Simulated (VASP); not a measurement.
# Ca3Ga3N5 (P-1) in VASP: electric field gradients with r2SCAN

Aim: the electric field gradients of Ca3Ga3N5 with r2SCAN.

Everything below comes from runs of VASP 6.6.1. Logs are shortened: lines on timing, memory, paths and dates and some standing lists are left out, and cuts for length are marked.

## 1. The cell of the first run

The typed cell holds 22 atoms: a = 5.910 Å, b = 6.883 Å, c = 8.476 Å, α = 107.48°, β = 105.46°, γ = 95.17°.

## 2. Electric field gradients, r2SCAN

File POSCAR:

```
Ca3Ga3N5
1.0
    5.9104653934      0.0000000000      0.0000000000
   -0.6208365205      6.8553065353      0.0000000000
   -2.2600240213     -2.7604326248      7.6882382590
Ca Ga N
6 6 10
Direct
    0.8180288189      0.4117306210      0.6072664911
    0.1819711811      0.5882693790      0.3927335089
    0.6592523729      0.8653073712      0.8784815428
    0.3407476271      0.1346926288      0.1215184572
    0.6555270691      0.6374016840      0.1971728926
    0.3444729309      0.3625983160      0.8028271074
    0.9059577187      0.3114568132      0.9688591029
    0.0940422813      0.6885431868      0.0311408971
    0.7120616880      0.9440008719      0.5630732955
    0.2879383120      0.0559991281      0.4369267045
    0.1350768622      0.8670733403      0.7158391628
    0.8649231378      0.1329266597      0.2841608372
    0.9702607172      0.1052464757      0.7791477281
    0.0297392828      0.8947535243      0.2208522719
    0.8497005268      0.6946708711      0.5092191202
    0.1502994732      0.3053291289      0.4907808798
    0.7563088664      0.5295666867      0.8897055785
    0.2436911336      0.4704333133      0.1102944215
    0.3960403911      0.9314496044      0.6176065136
    0.6039596089      0.0685503956      0.3823934864
    0.2848492523      0.7714649733      0.9031288117
    0.7151507477      0.2285350267      0.0968711883
```

File INCAR.step1:

```
SYSTEM = Ca3Ga3N5
ALGO = Normal
EDIFF = 1E-4
ENCUT = 520
GGA = PE
ISMEAR = -1
KPAR = 4
LASPH = .True.
LCHARG = .False.
LREAL = Auto
LWAVE = .True.
NBANDS = 111
NELM = 80
PREC = Accurate
SIGMA = 0.02
```

File INCAR.step2:

```
SYSTEM = Ca3Ga3N5
ALGO = Normal
EDIFF = 1E-8
ENCUT = 520
ISIF = 2
ISMEAR = -1
ISTART = 1
KPAR = 4
LASPH = .True.
LCHARG = .False.
LEFG = .True.
LMIXTAU = .True.
LREAL = Auto
LWAVE = .False.
METAGGA = R2SCAN
NBANDS = 111
NELM = 80
PREC = Accurate
SIGMA = 0.02
```

File KPOINTS:

```
k-points
0
Gamma
  5 5 4
  0 0 0
```

Potentials or basis: VASP PAW PBE potentials, release 64 (Ca_sv, Ga_d, N).

Command:

```bash
cat potpaw_PBE.64/Ca_sv/POTCAR potpaw_PBE.64/Ga_d/POTCAR potpaw_PBE.64/N/POTCAR > POTCAR
cp INCAR.step1 INCAR
mpirun -np 4 vasp_std > vasp.out
cp INCAR.step2 INCAR
mpirun -np 4 vasp_std > vasp.out
```

OUTCAR:

```text
SYSTEM = Ca3Ga3N5
   EDIFF = 1E-8
   ENCUT = 520
   ISIF = 2
   ISMEAR = -1
   ISTART = 1
   LASPH = .True.
   LREAL = Auto
   METAGGA = R2SCAN
   NELM = 80
   PREC = Accurate

 ion  position               nearest neighbor table
   1  0.818  0.412  0.607-  15 2.35  17 2.42  12 2.93
   2  0.182  0.588  0.393-  16 2.35  18 2.42  11 2.93
   3  0.659  0.865  0.878-  21 2.33  17 2.45   9 2.97  11 3.04
   4  0.341  0.135  0.122-  22 2.33  18 2.45  10 2.97  12 3.04
   5  0.656  0.637  0.197-  18 2.41
   6  0.344  0.363  0.803-  17 2.41
   7  0.906  0.311  0.969-  22 1.92  13 1.95  17 2.00  18 2.04   8 2.57
   8  0.094  0.689  0.031-  21 1.92  14 1.95  18 2.00  17 2.04   7 2.57
   9  0.712  0.944  0.563-  15 1.95  20 1.96  13 1.97  19 2.04  11 2.67  10 2.73   3 2.97
  10  0.288  0.056  0.437-  16 1.95  19 1.96  14 1.97  20 2.04  12 2.67   9 2.73   4 2.97
  11  0.135  0.867  0.716-  21 1.93  13 1.99  19 2.01  15 2.03   9 2.67   2 2.93   3 3.04
  12  0.865  0.133  0.284-  22 1.93  14 1.99  20 2.01  16 2.03  10 2.67   1 2.93   4 3.04
  13  0.970  0.105  0.779-   7 1.95   9 1.97  11 1.99
  14  0.030  0.895  0.221-   8 1.95  10 1.97  12 1.99
  15  0.850  0.695  0.509-   9 1.95  11 2.03   1 2.35
  16  0.150  0.305  0.491-  10 1.95  12 2.03   2 2.35
  17  0.756  0.530  0.890-   7 2.00   8 2.04   6 2.41   1 2.42   3 2.45
  18  0.244  0.470  0.110-   8 2.00   7 2.04   5 2.41   2 2.42   4 2.45
  19  0.396  0.931  0.618-  10 1.96  11 2.01   9 2.04
  20  0.604  0.069  0.382-   9 1.96  12 2.01  10 2.04
  21  0.285  0.771  0.903-   8 1.92  11 1.93   3 2.33
  22  0.715  0.229  0.097-   7 1.92  12 1.93   4 2.33

  LATTYP: Found a triclinic cell.
 ALAT       =     8.9473302171
 B/A-ratio  =     1.7271573123
 C/A-ratio  =     1.5876668199
 COS(alpha) =     0.0019448684
 COS(beta)  =     0.5062269298
 COS(gamma) =     0.8486740275

  Lattice vectors:

 A1 = (  -3.6504413721,   2.7604326248,  -7.6882382590)
 A2 = (  -0.7695808303,  -1.3344412857, -15.3764765180)
 A3 = ( -12.4417673073,   6.8553065353,   0.0000000000)

Analysis of symmetry for initial positions (statically):
=====================================================================
 Subroutine PRICEL returns:
 Original cell was already a primitive cell.

 Routine SETGRP: Setting up the symmetry group for a
 triclinic supercell.

 Subroutine GETGRP returns: Found  2 space group operations
 (whereof  2 operations were pure point group operations)
 out of a pool of  2 trial point group operations.

The static configuration has the point symmetry S_2 .

Analysis of symmetry for dynamics (positions and initial velocities):
=====================================================================
 Subroutine PRICEL returns:
 Original cell was already a primitive cell.

 Routine SETGRP: Setting up the symmetry group for a
 triclinic supercell.

 Subroutine GETGRP returns: Found  2 space group operations
 (whereof  2 operations were pure point group operations)
 out of a pool of  2 trial point group operations.

The dynamic configuration has the point symmetry S_2 .

 Subroutine INISYM returns: Found  2 space group operations
 (whereof  2 operations are pure point group operations),
 and found     1 'primitive' translations

----------------------------------------------------------------------------------------

                                     Primitive cell

  volume of cell :     311.5124

  direct lattice vectors                    reciprocal lattice vectors
     5.910465393  0.000000000  0.000000000     0.169191414  0.015322467  0.055236751
    -0.620836521  6.855306535  0.000000000     0.000000000  0.145872398  0.052374928
    -2.260024021 -2.760432625  7.688238259     0.000000000  0.000000000  0.130068810

  length of vectors
     5.910465393  6.883361510  8.475653626     0.178638214  0.154989966  0.130068810

  position of ions in fractional coordinates (direct lattice)
     0.818028819  0.411730621  0.607266491
     0.181971181  0.588269379  0.392733509
     0.659252373  0.865307371  0.878481543
     0.340747627  0.134692629  0.121518457
     0.655527069  0.637401684  0.197172893
     0.344472931  0.362598316  0.802827107
[... 14 lines left out ...]
     0.284849252  0.771464973  0.903128812
[... 86 lines left out ...]
   NGX,Y,Z   is equivalent  to a cutoff of  13.50, 13.04, 12.55 a.u.
   NGXF,Y,Z  is equivalent  to a cutoff of  27.00, 26.08, 25.11 a.u.
 SYSTEM =  Ca3Ga3N5
   PREC   = accura    normal or accurate (medium, high low for compatibility)
   ISTART =      1    job   : 0-new  1-cont  2-samecut
   ICHARG =      0    charge: 1-file 2-atom 10-const
   ISPIN  =      1    spin polarized calculation?
   LNONCOLLINEAR =      F non collinear calculations
   LSORBIT =      F    spin-orbit coupling
   LASPH  =      T    aspherical Exc in radial PAW
   ENCUT  =  520.0 eV  38.22 Ry    6.18 a.u.  10.99 12.80 15.76*2*pi/ulx,y,z
   NELM   =     80;   NELMIN=  2; NELMDL=  0     # of ELM steps
   EDIFF  = 0.1E-07   stopping-criterion for ELM
   LREAL  =      T    real-space projection
   EDIFFG = 0.1E-06   stopping-criterion for IOM
   NSW    =      0    number of steps for IOM
   IBRION =     -1    ionic relax: 0-MD 1-quasi-New 2-CG
   NFREE  =      0    steps in history (QN), initial steepest desc. (CG)
   ISIF   =      2    stress and relaxation
   ISYM   =      2    0-nonsym 1-usesym 2-fastsym
   POTIM  = 0.5000    time-step for ionic-motion
   TEBEG  =    0.0;   TEEND  =   0.0 temperature during run
   PSTRESS=    0.0 pullay stress
   NELECT =     188.0000    total number of electrons
   NUPDOWN=      -1.0000    fix difference up-down
   EMIN   =  10.00;   EMAX   =-10.00  energy-range for DOS
   EFERMI =   0.00;   METHOD = LEGACY
   ISMEAR =    -1;   SIGMA  =   0.02  broadening in eV -4-tet -1-fermi 0-gaus
   EFERMI_NEDOS =   21; number of points for ismear=-14 and -15
   IALGO  =     38    algorithm
   IMIX   =      4    mixing-type and parameters
     AMIX     =   0.40;   BMIX     =  1.00
     AMIX_MAG =   1.60;   BMIX_MAG =  1.00
  volume/ion in A,a.u.               =      14.16        95.55
  Fermi-wavevector in a.u.,A,eV,Ry     =   1.383468  2.614375 26.041313  1.913983
  Thomas-Fermi vector in A             =   2.508063
   LORBIT       =      0    0 simple, 1 ext, 2 COOP (PROOUT), +10 PAW based schemes
   METAGGA = R2SCAN    functional components
   LHFCALC =     F    Hartree Fock is set to
   AEXX    =    0.0000 exact exchange contribution
   IVDW    =     0    specifies the selected vdW correction
   LEPSILON=     F    determine dielectric tensor
   LRPA    =     F    only Hartree local field effects (RPA)
 non-spin polarized calculation
  energy-cutoff  :      520.00
  volume of cell :      311.51
 maximum number of plane-waves:      8408
 NGX is ok and might be reduce to    48

 number of electron     187.9999997 magnetization

 Free energy of the ion-electron system (eV)
  ---------------------------------------------------
  ext. energy  EPLUGINS =         0.00000000
  ---------------------------------------------------
  free energy    TOTEN  =      -221.02639038 eV

  energy without entropy =     -221.02639038  energy(sigma->0) =     -221.02639038

 E-fermi :   4.3293     XC(G=0): -11.3688

 val. band max:        3.8599417558   @ k =   0.0000   0.0000   0.0000
 cond. band min:       5.9616058656   @ k =   0.0000   0.0000   0.0000
 fundamental gap:      2.1016641098
 Fermi energy:         4.3293070734

 k-point     1 :       0.0000    0.0000    0.0000
  band No.  band energies     occupation
      1     -37.1879      2.00000
      2     -37.1627      2.00000
      3     -36.9529      2.00000
      4     -36.9363      2.00000
      5     -36.8235      2.00000
      6     -36.8116      2.00000
[... 2605 lines left out ...]
    105       8.9974      0.00000
    106       9.1745      0.00000

 [... further k-points ...]

 [bands above 106 left out]

------------------------ aborting loop because EDIFF is reached ----------------------------------------

  FORCE on cell =-STRESS in cart. coord.  units (eV):
  Direction    XX          YY          ZZ          XY          YZ          ZX
  --------------------------------------------------------------------------------------
  -------------------------------------------------------------------------------------
  Total       -5.4364706     -4.5213313     -4.8379665      0.5336938      0.3438637     -0.4368651
  in kB      -27.9609701    -23.2542063    -24.8827311      2.7449051      1.7685670     -2.2468939
  external PRESSURE =     -25.3659692 kB  Pullay stress =       0.0000000 kB

 VOLUME and BASIS-vectors are now :
 -----------------------------------------------------------------------------
  energy-cutoff  :      520.00
  volume of cell :      311.51
      direct lattice vectors                 reciprocal lattice vectors
     5.910465393  0.000000000  0.000000000     0.169191414  0.015322467  0.055236751
    -0.620836521  6.855306535  0.000000000     0.000000000  0.145872398  0.052374928
    -2.260024021 -2.760432625  7.688238259     0.000000000  0.000000000  0.130068810

 POSITION                                       TOTAL-FORCE (eV/Angst)
 -----------------------------------------------------------------------------------
      3.20688      1.14622      4.66881         0.021761     -0.052239      0.027971
     -0.17727      2.94865      3.01943        -0.021761      0.052239     -0.027971
      1.37388      3.50696      6.75398         0.074094      0.033962      0.008738
      1.65572      0.58792      0.93426        -0.074094     -0.033962     -0.008738
      3.03313      3.82530      1.51591         0.032543      0.031635     -0.040538
     -0.00353      0.26957      6.17233        -0.032543     -0.031635      0.040538
[... 14 lines left out ...]
     -0.83645      2.79560      6.94347        -0.255958      0.002379     -0.048435
      3.86606      1.29927      0.74477         0.255958     -0.002379      0.048435
 -----------------------------------------------------------------------------------
    total drift:                                0.000000     -0.000000      0.000000

  FREE ENERGIE OF THE ION-ELECTRON SYSTEM (eV)
  ---------------------------------------------------
  free  energy   TOTEN  =      -221.0263903779 eV

  energy  without entropy=     -221.0263903779  energy(sigma->0) =     -221.02639038

 Electric field gradients (V/A^2)
---------------------------------------------------------------------
 ion       V_xx      V_yy      V_zz      V_xy      V_xz      V_yz
---------------------------------------------------------------------
   1      30.783   -21.178    -9.605    -1.415    43.087    -4.962
   2      30.783   -21.178    -9.605    -1.415    43.087    -4.962
   3      -5.398   -28.645    34.043    -2.178     2.724     0.044
   4      -5.398   -28.645    34.043    -2.178     2.724     0.044
   5      -6.540    16.844   -10.303   -32.774   -10.580    -9.313
   6      -6.540    16.844   -10.303   -32.774   -10.580    -9.313
[... 14 lines left out ...]
  21      -7.959    -5.685    13.645     2.348     0.384   -24.181
  22      -7.959    -5.685    13.645     2.348     0.384   -24.181
---------------------------------------------------------------------

 Electric field gradients after diagonalization (V/A^2)
 (convention: |V_zz| > |V_xx| > |V_yy|)
----------------------------------------------------------------------
 ion       V_xx      V_yy      V_zz     asymmetry (V_yy - V_xx)/ V_zz
----------------------------------------------------------------------
   1     -37.713   -20.648    58.361       0.292
   2     -37.713   -20.648    58.361       0.292
   3     -28.849    -5.382    34.231       0.686
   4     -28.849    -5.382    34.231       0.686
   5     -37.008    -2.990    39.998       0.850
   6     -37.008    -2.990    39.998       0.850
[... 14 lines left out ...]
  21     -22.385    -7.662    30.047       0.490
  22     -22.385    -7.662    30.047       0.490
----------------------------------------------------------------------

           NMR quadrupolar parameters

 Cq : quadrupolar parameter    Cq=e*Q*V_zz/h
 eta: asymmetry parameters     (V_yy - V_xx)/ V_zz
 Q  : nuclear electric quadrupole moment in mb (millibarn)
----------------------------------------------------------------------
 ion       Cq(MHz)       eta       Q (mb)
----------------------------------------------------------------------
   1       0.141       0.292       1.000
   2       0.141       0.292       1.000
   3       0.083       0.686       1.000
   4       0.083       0.686       1.000
   5       0.097       0.850       1.000
   6       0.097       0.850       1.000
[... 14 lines left out ...]
  21       0.073       0.490       1.000
  22       0.073       0.490       1.000
----------------------------------------------------------------------
```

Run time: 83 min. Hardware: 4 MPI ranks of Intel Xeon Platinum 8259CL at 2.50GHz (Skylake/Cascade Lake), shared host; peak memory 1.2 GiB.

Results:

```
Free energy                             : -221.0264 eV
Pressure                                : -2.5 GPa
Largest force                           : 0.308 eV/Å
Band gap on the k mesh                  : 2.10 eV
Largest electric field gradient by atom : Ca +58.4, +34.2, +40.0 (each value once); Ga +45.0, +61.2, -51.7 (each value once); N -32.7, -35.6, -29.6, -35.7, +30.0 (each value once) V/Å²
```

Forces on the atoms (eV/Å):
```
Ca   0.022 -0.052  0.028
Ca  -0.022  0.052 -0.028
Ca   0.074  0.034  0.009
Ca  -0.074 -0.034 -0.009
Ca   0.033  0.032 -0.041
Ca  -0.033 -0.032  0.041
Ga   0.018  0.099  0.000
Ga  -0.018 -0.099  0.000
Ga   0.001  0.008  0.041
Ga  -0.001 -0.008 -0.041
Ga  -0.029  0.052 -0.041
Ga   0.029 -0.052  0.041
N   -0.071 -0.094 -0.028
N    0.071  0.094  0.028
N   -0.030  0.245  0.184
N    0.030 -0.245 -0.184
N    0.238 -0.095  0.167
N   -0.238  0.095 -0.167
N   -0.029  0.100 -0.073
N    0.029 -0.100  0.073
N   -0.256  0.002 -0.048
N    0.256 -0.002  0.048
```

Electric field gradients, principal values (V/Å²):
```
 atom    least   middle  greatest (by size)
 1 Ca  -20.648  -37.713              58.361
 2 Ca  -20.648  -37.713              58.361
 3 Ca   -5.382  -28.849              34.231
 4 Ca   -5.382  -28.849              34.231
 5 Ca   -2.990  -37.008              39.998
 6 Ca   -2.990  -37.008              39.998
 7 Ga   -0.299  -44.726              45.025
 8 Ga   -0.299  -44.726              45.025
 9 Ga  -11.573  -49.665              61.238
10 Ga  -11.573  -49.665              61.238
11 Ga   15.420   36.293             -51.712
12 Ga   15.420   36.293             -51.712
 13 N   10.487   22.207             -32.694
 14 N   10.487   22.207             -32.694
 15 N    4.868   30.687             -35.555
 16 N    4.868   30.687             -35.555
 17 N   11.196   18.371             -29.566
 18 N   11.196   18.371             -29.566
 19 N    8.100   27.601             -35.702
 20 N    8.100   27.601             -35.702
 21 N   -7.662  -22.385              30.047
 22 N   -7.662  -22.385              30.047
```

Caveat: without QUAD_EFG the Cq values of the log hold for a quadrupole moment of 1 mb, not for the nuclei; the PAW data sets were made with another functional, which shifts forces and pressure a little. A k mesh can miss the band edges.
